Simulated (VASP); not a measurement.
# AlN in VASP: further runs, part 2 of 2

VASP 6.6.1. Earlier steps stand in the parts before.

## Step 3: Single point, PBE+D3(BJ)

This run uses another cell than the first one.

INCAR

```
  PREC = Accurate
  ENCUT = 520
  EDIFF = 1E-6
  ISMEAR = 0
  SIGMA = 0.02
  LREAL = False
  LASPH = True
  NELM = 120
  ALGO = Normal
  ISIF = 2
  LWAVE = False
  LCHARG = False
  LDIPOL = True
  IDIPOL = 3
  DIPOL = 0.5 0.5 0.500
  GGA = PE
  IVDW = 12
  NBANDS = 11
  GGA_COMPAT = False
  NELMDL = -8
```

KPOINTS

```
regular mesh
0
Gamma
  9 9 1
```

POSCAR

```
AlN
1.0
    3.2270000000      0.0000000000      0.0000000000
   -1.6135000000      2.7946639780      0.0000000000
    0.0000000000      0.0000000000     28.0000000000
Al N
1 1
Direct
    0.3333333333      0.6666666667      0.5076607143
    0.6666666667      0.3333333333      0.4923392857
```

Potentials or basis: VASP PAW PBE potentials, release 64 (Al, N).

The run is started by

```bash
cat potpaw_PBE.64/Al/POTCAR potpaw_PBE.64/N/POTCAR > POTCAR
mpirun -np 1 vasp_std > vasp.out
```

OUTCAR:

```text
PREC = Accurate
   ENCUT = 520
   EDIFF = 1E-6
   ISMEAR = 0
   LREAL = False
   LASPH = True
   NELM = 120
   ISIF = 2
   GGA = PE
   IVDW = 12
   NELMDL = -8
 IVDW          = 12

 ion  position               nearest neighbor table
   1  0.333  0.667  0.508-   2 1.91   2 1.91   2 1.91
   2  0.667  0.333  0.492-   1 1.91   1 1.91   1 1.91

  LATTYP: Found a hexagonal cell.
 ALAT       =     3.2270000000
 C/A-ratio  =     8.6767895879

  Lattice vectors:

 A1 = (   3.2270000000,   0.0000000000,   0.0000000000)
 A2 = (  -1.6135000000,   2.7946639780,   0.0000000000)
 A3 = (   0.0000000000,   0.0000000000,  28.0000000000)

Analysis of symmetry for initial positions (statically):
=====================================================================
 Subroutine PRICEL returns:
 Original cell was already a primitive cell.

 Routine SETGRP: Setting up the symmetry group for a
 hexagonal supercell.

 Subroutine GETGRP returns: Found  6 space group operations
 (whereof  6 operations were pure point group operations)
 out of a pool of 24 trial point group operations.

The static configuration has the point symmetry C_3v.

Analysis of symmetry for dynamics (positions and initial velocities):
=====================================================================
 Subroutine PRICEL returns:
 Original cell was already a primitive cell.

 Routine SETGRP: Setting up the symmetry group for a
 hexagonal supercell.

 Subroutine GETGRP returns: Found  6 space group operations
 (whereof  6 operations were pure point group operations)
 out of a pool of 24 trial point group operations.

The dynamic configuration has the point symmetry C_3v.

 Subroutine INISYM returns: Found  6 space group operations
 (whereof  6 operations are pure point group operations),
 and found     1 'primitive' translations

----------------------------------------------------------------------------------------

                                     Primitive cell

  volume of cell :     252.5147

  direct lattice vectors                    reciprocal lattice vectors
[... 110 lines left out ...]
   NGX = 13   NGY = 13   NGZ =105

 number of electron       8.0000002 magnetization

 dipolmoment           0.000000      0.000000     -0.125901 electrons x Angstroem

 Free energy of the ion-electron system (eV)
  ---------------------------------------------------
  ext. energy  EPLUGINS =         0.00000000
  ---------------------------------------------------
  free energy    TOTEN  =       -13.19500609 eV

  energy without entropy =      -13.19500609  energy(sigma->0) =      -13.19500609

 E-fermi :  -4.4882     XC(G=0):  -1.5256

 val. band max:       -4.5968566728   @ k =   0.3333   0.3333   0.0000
 cond. band min:      -2.6737416335   @ k =   0.0000   0.0000   0.0000
 fundamental gap:      1.9231150393
 Fermi energy:        -4.4882026732

 k-point     1 :       0.0000    0.0000    0.0000
  band No.  band energies     occupation
      1     -17.8187      2.00000
      2      -6.9771      2.00000
      3      -4.9754      2.00000
      4      -4.9754      2.00000
      5      -2.6737      0.00000
      6      -0.3560      0.00000
      7       0.1340      0.00000
      8       0.9436      0.00000
      9       1.7495      0.00000
     10       2.2440      0.00000
     11       2.5042      0.00000
[... 141 lines left out ...]
 k-point    12 :       0.3333    0.3333    0.0000
  band No.  band energies     occupation
      1     -16.4739      2.00000
      2      -8.1689      2.00000
      3      -7.7148      2.00000
      4      -4.5969      2.00000
      5      -0.3738      0.00000
      6       1.5596      0.00000
      7       3.8271      0.00000
      8       4.6583      0.00000
      9       5.7926      0.00000
     10       5.8996      0.00000
     11       6.1606      0.00000

------------------------ aborting loop because EDIFF is reached ----------------------------------------

 vacuum level on the upper side and lower side of the slab       (xc-potential included)        -1.251         1.229

 Edisp (eV)   -0.17153

 E8    (eV) :    -0.0707

  FORCE on cell =-STRESS in cart. coord.  units (eV):
  Direction    XX          YY          ZZ          XY          YZ          ZX
  --------------------------------------------------------------------------------------
  -------------------------------------------------------------------------------------
  Total      -3.62824    -3.62824    -1.13878     0.00000    -0.00000     0.00000
  in kB     -23.02078   -23.02078    -7.22543     0.00000    -0.00000     0.00000
  external pressure =      -17.76 kB  Pullay stress =        0.00 kB

 VOLUME and BASIS-vectors are now :
 -----------------------------------------------------------------------------
  energy-cutoff  :      520.00
  volume of cell :      252.51
      direct lattice vectors                 reciprocal lattice vectors
     3.227000000  0.000000000  0.000000000     0.309885342  0.178912386  0.000000000
    -1.613500000  2.794663978  0.000000000     0.000000000  0.357824772  0.000000000
     0.000000000  0.000000000 28.000000000     0.000000000  0.000000000  0.035714286

 POSITION                                       TOTAL-FORCE (eV/Angst)
 -----------------------------------------------------------------------------------
     -0.00000      1.86311     14.21450        -0.000000      0.000000     -2.641185
      1.61350      0.93155     13.78550         0.000000     -0.000000      2.641185
 -----------------------------------------------------------------------------------
    total drift:                                0.000000     -0.000000      0.000002

  FREE ENERGIE OF THE ION-ELECTRON SYSTEM (eV)
  ---------------------------------------------------
  free  energy   TOTEN  =       -13.3665379418 eV

  energy  without entropy=      -13.3665379418  energy(sigma->0) =      -13.36653794

 vacuum level on the upper side and lower side of the slab        -0.286         2.243
```

stdout:

```text
POSCAR found type information on POSCAR AlN
 POSCAR found :  2 types and       2 ions
 scaLAPACK will be used
 LDA part: xc-table for (Slater+PW92), standard interpolation
 POSCAR, INCAR and KPOINTS ok, starting setup
 FFT: planning ... GRIDC
 FFT: planning ... GRID_SOFT
 FFT: planning ... GRID
 WAVECAR not read
 entering main loop
```

It took 46 s on 1 thread of Intel Xeon (Emerald Rapids), shared host; peak memory 0.34 GiB.

What came out:

* Free energy: -13.3665 eV
* Largest force: 2.641 eV/Å
* Band gap on the k mesh: 1.92 eV (least direct gap 2.30 eV)
* Dispersion energy per atom: -0.086 eV

Forces on the atoms (eV/Å):
```
Al   0.000  0.000 -2.641
N    0.000  0.000  2.641
```

## Step 4: Single point, PBE+D3(BJ)

INCAR

```
PREC = Accurate
ENCUT = 520
EDIFF = 1E-6
ISMEAR = 0
SIGMA = 0.02
LREAL = F
LASPH = T
NELM = 120
ALGO = Normal
ISIF = 2
LWAVE = F
LCHARG = F
LDIPOL = T
IDIPOL = 3
DIPOL = 0.5 0.5 0.500
GGA = PE
IVDW = 12
NBANDS = 11
GGA_COMPAT = F
NELMDL = -8
```

KPOINTS is that of step 3.

POSCAR

```
AlN
1.0
    3.2780000000      0.0000000000      0.0000000000
   -1.6390000000      2.8388312736      0.0000000000
    0.0000000000      0.0000000000     28.0000000000
Al N
1 1
Direct
    0.3333333333      0.6666666667      0.5178571429
    0.6666666667      0.3333333333      0.4821428571
```

The run is started by

```bash
cat potpaw_PBE.64/Al/POTCAR potpaw_PBE.64/N/POTCAR > POTCAR
mpirun -np 1 vasp_std > vasp.out
```

It took 61 s on 1 thread of Intel Xeon 8481C, shared host; peak memory 0.34 GiB.

It converged, with:

```
Free energy                : -10.7395 eV
Largest force              : 5.891 eV/Å
Band gap on the k mesh     : 0.01 eV
Dispersion energy per atom : -0.082 eV
```

Forces in eV/Å, atoms in the order of the input:
```
Al   0.000  0.000 -5.891
N    0.000  0.000  5.891
```

Levels at points of the mesh, in eV from the valence-band top:
```
           k point  band 2  band 3  band 4  band 5  band 6  band 7
(0.00, 0.00, 0.00)   -4.44    0.00    0.00    0.01    2.66    3.30
```

Caveat: semilocal functionals underestimate gaps, and a narrow one can read as zero.

## Step 5: Summary

```csv
cell,gap on the mesh (eV),largest force (eV/Å)
"a = 3.278, b = 3.278, c = 28.000 Å, angles 90.0, 90.0, 120.0°, 2 atoms, atomic positions A",0.60,5.24
"a = 3.227, b = 3.227, c = 28.000 Å, angles 90.0, 90.0, 120.0°, 2 atoms, atomic positions B",1.92,2.64
"a = 3.278, b = 3.278, c = 28.000 Å, angles 90.0, 90.0, 120.0°, 2 atoms, atomic positions C",0.01,5.89
```

Alike in all rows: task single point; level PBE+D3(BJ); potentials or basis VASP PAW PBE potentials, release 64 (Al, N); no spin polarisation; k mesh 9 × 9 × 1; cutoff (eV) 520; smearing gaussian 0.02 eV.

Caveats: semilocal functionals underestimate gaps, and a narrow one can read as zero (at least some runs).

Total energies depend on the potentials used, so only differences within one code and one set of settings carry meaning.

The gap in the log of VASP goes by the Fermi energy; the results here count the filled bands.